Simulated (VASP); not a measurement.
## HoAuF4: relaxation of shape and atoms at fixed volume with PBE

HoAuF4:

```xyz
6
Lattice="4.2758 0.0064 0.2659 -0.0108 4.2736 0.3018 -1.3618 -1.5386 7.8797" Properties=species:S:1:pos:R:3 pbc="T T T"
Ho    2.1379    0.0032    0.1329
Au    1.4570   -0.7661    4.0728
F     0.0000    0.0000    0.0000
F     2.1325    2.1400    0.2838
F     2.0168   -0.1352    2.2653
F     0.8864    2.8767    6.1820
```

```yaml
Program: VASP 6.6.1
Task: relaxation of shape and atoms at fixed volume
Functional: PBE
Potentials_or_basis: VASP PAW PBE potentials, release 64 (Ho_3, Au, F), 4f in core
Cutoff: 600 eV
k_mesh: 6 × 6 × 4
Occupations: gaussian, width 0.02 eV
Spin: no spin polarisation
Dipole_correction: no
Further_INCAR_settings: ALGO = Normal; EDIFF = 1e-07; IBRION = 2; EDIFFG = -0.01; NSW = 50; ISIF = 4
```

| Property | Result |
| --- | --- |
| Energy gained by relaxing | 7.4 meV/atom |
| Ionic steps | 28 |
| Pressure after relaxing | 0.0 GPa |
| Largest force after relaxing | 0.006 eV/Å |
| Band gap on the k mesh | 2.79 eV (least direct gap 3.40 eV) |

Forces on the atoms (eV/Å):
```
Ho   0.000  0.000  0.000
Au   0.000  0.000  0.000
F    0.000  0.000  0.000
F    0.000  0.000  0.000
F    0.000  0.000  0.006
F    0.000  0.000 -0.006
```

Step by step:
| step | energy change (eV) | largest force (eV/Å) | pressure (GPa) | volume (Å³) |
| --- | --- | --- | --- | --- |
| 1 | 0.0000 | 0.1401 | 2.28 | 147.52 |
| 2 | -0.0050 | 0.0856 | 1.96 | 147.52 |
| 3 | -0.0050 | 0.0897 | 1.99 | 147.52 |
| 4 | -0.0074 | 0.0755 | 1.93 | 147.52 |
| 5 | -0.0133 | 0.1352 | 1.75 | 147.52 |
| 6 | -0.0201 | 0.3273 | 1.36 | 147.52 |
| 7 | -0.0174 | 0.5934 | 0.41 | 147.52 |
| 8 | -0.0222 | 0.4173 | 1.05 | 147.52 |
| 9 | -0.0233 | 0.3985 | 1.01 | 147.52 |
| 10 | -0.0261 | 0.3431 | 0.88 | 147.52 |
| 11 | -0.0302 | 0.2316 | 0.60 | 147.52 |
| 12 | -0.0303 | 0.0808 | 0.03 | 147.52 |
| 13 | -0.0317 | 0.1286 | 0.33 | 147.52 |
| 14 | -0.0324 | 0.1211 | 0.35 | 147.52 |
| 15 | -0.0338 | 0.1054 | 0.44 | 147.52 |
| 16 | -0.0348 | 0.1169 | 0.58 | 147.52 |
| 17 | -0.0356 | 0.1129 | 0.58 | 147.52 |
| 18 | -0.0375 | 0.1024 | 0.59 | 147.52 |
| 19 | -0.0395 | 0.0890 | 0.63 | 147.52 |
| 20 | -0.0396 | 0.0876 | 0.62 | 147.52 |
| 21 | -0.0401 | 0.0460 | 0.63 | 147.52 |
| 22 | -0.0402 | 0.0567 | 0.63 | 147.52 |
| 23 | -0.0407 | 0.0515 | 0.59 | 147.52 |
| 24 | -0.0420 | 0.0363 | 0.46 | 147.52 |
| 25 | -0.0433 | 0.0249 | 0.21 | 147.52 |
| 26 | -0.0439 | 0.0225 | 0.17 | 147.52 |
| 27 | -0.0446 | 0.0157 | 0.05 | 147.52 |
| 28 | -0.0447 | 0.0060 | 0.03 | 147.52 |

Final structure:
```xyz
6
Lattice="4.3413 0.0117 0.1406 -0.0062 4.3383 0.1633 -1.6100 -1.8124 7.7125" Properties=species:S:1:pos:R:3 pbc="T T T"
Ho    2.1707    0.0059    0.0703
Au    1.3657   -0.9004    3.9265
F     4.3413    0.0117    0.1406
F     2.1676    2.1750    0.1519
F     2.1095   -0.0672    2.2443
F     0.6156    2.6048    5.7721
```

Levels at points of the mesh, in eV from the valence-band top:
```tsv
k point	band 20	band 21	band 22	band 23	band 24	band 25	band 26	band 27	band 28
(0.00, 0.00, 0.00)	-0.97	-0.80	-0.77	-0.65	-0.61	2.79	5.57	5.86	5.98
(0.50, 0.00, 0.00)	-0.92	-0.85	-0.65	-0.55	-0.28	3.62	5.12	6.08	6.49
(0.00, 0.50, 0.00)	-0.93	-0.84	-0.64	-0.55	-0.30	3.63	5.18	6.08	6.50
(0.50, 0.50, 0.00)	-0.94	-0.73	-0.60	-0.51	-0.06	4.37	6.19	6.28	6.90
(0.00, 0.00, 0.50)	-0.97	-0.79	-0.74	-0.54	-0.54	3.40	4.83	5.57	5.93
(0.50, 0.00, 0.50)	-0.92	-0.84	-0.55	-0.50	-0.24	4.12	5.14	6.03	6.49
(0.00, 0.50, 0.50)	-0.93	-0.84	-0.55	-0.49	-0.26	4.12	5.18	6.03	6.49
(0.50, 0.50, 0.50)	-0.94	-0.73	-0.51	-0.49	0.00	4.80	6.12	6.27	6.86
```

Run time: 78 min on 1 thread of Intel(R) Xeon(R) Platinum 8488C (Sapphire Rapids), with other jobs on the host, peak memory 0.6 GiB.

Caveat: spin-orbit coupling is left out, which moves the levels of the heavy elements; the 4f electrons are frozen in the core, so they carry no moment and show no levels. A k mesh can miss the band edges.
